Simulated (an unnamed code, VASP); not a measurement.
# Two plane-wave programs on ZrB

The input INCAR:

```
SYSTEM = ZrB
PREC     = Accurate       ! precision mode
ENCUT    = 520            ! plane-wave cutoff, eV
EDIFF    = 1E-7           ! SCF threshold, eV
ISMEAR   = 0              ! smearing method
SIGMA    = 0.1            ! smearing width, eV
LREAL    = .FALSE.        ! projectors in reciprocal space
LASPH    = .TRUE.         ! aspherical terms in the spheres
NELM     = 60             ! most SCF steps
ALGO     = Normal         ! electronic algorithm
ISIF     = 2              ! what is computed and relaxed
LWAVE    = .FALSE.        ! write WAVECAR
LCHARG   = .FALSE.        ! write CHGCAR
GGA      = PS             ! functional
NBANDS   = 14             ! bands
```

The input KPOINTS:

```
Automatic mesh
0
G
  14 14 14
  0 0 0
```

Contents of POSCAR:

```
ZrB
1.0
    0.0000000000      2.3814742895      2.3814742895
    2.3814742895      0.0000000000      2.3814742895
    2.3814742895      2.3814742895      0.0000000000
Zr B
1 1
Direct
    0.0000000000      0.0000000000      0.0000000000
    0.5000000000      0.5000000000      0.5000000000
```

Input for the unnamed code:

```yaml
crystal:
  lattice:
    - [0.0, 2.3814742896, 2.3814742896]
    - [2.3814742896, 0.0, 2.3814742896]
    - [2.3814742896, 2.3814742896, 0.0]
  atoms:
    - { symbol: Zr, position: [0.0, 0.0, 0.0] }
    - { symbol: B, position: [0.5, 0.5, 0.5] }
basis:
  ecutwfc: 420
kpoints:
  mp_grid: { grid: [14, 14, 14] }
hamiltonian:
  xc: pbesol
scf:
  occupations: { method: gaussian, width: 0.1 }
output:
  forces: true
  stress: true
  eigenvalues: true
```

Alike in both runs: task single point; functional PBEsol; k mesh 14 × 14 × 14; occupations gaussian, width 0.1 eV; no spin polarisation.

|  | VASP | unnamed code |
| --- | --- | --- |
| version | VASP 6.6.1 | unnamed code |
| potentials or method | VASP PAW PBE potentials, release 64 (Zr_sv, B), cutoff 520 eV | scalar-relativistic, plane waves, PAW |
| valence electrons in the cell | 15 | 15 |

```csv
,VASP,unnamed code,unnamed code less VASP
gap on the k mesh at the Fermi level (eV),none,none,-
pressure (GPa),12.1,11.8,-0.25
```

VASP's potentials were made for PBE, not for PBEsol. A gap of «none» marks a metal or a gap that the smearing closes. The functional is the same, so the differences come from potentials, cutoffs and numerics.

How long it took:

|  | unnamed code | VASP |
| --- | --- | --- |
| wall time | 1.9 s | not given |
| run on | 1 thread | 1 core |
| processor | Arm Neoverse V2 | AMD EPYC 7R13 |
| launch command | `dft run input.yaml --threads 1 --pin off --max-ram 2560MiB --backend cpu --events-out ev --progress --plain --runs-dir out` | `mpirun -np 1 vasp_std > vasp.out` |

Each time is that of a single run on a shared host, so it is rough. A run may also have computed things that aren't shown. The unnamed code was a development build. These times show the scale of the cost.
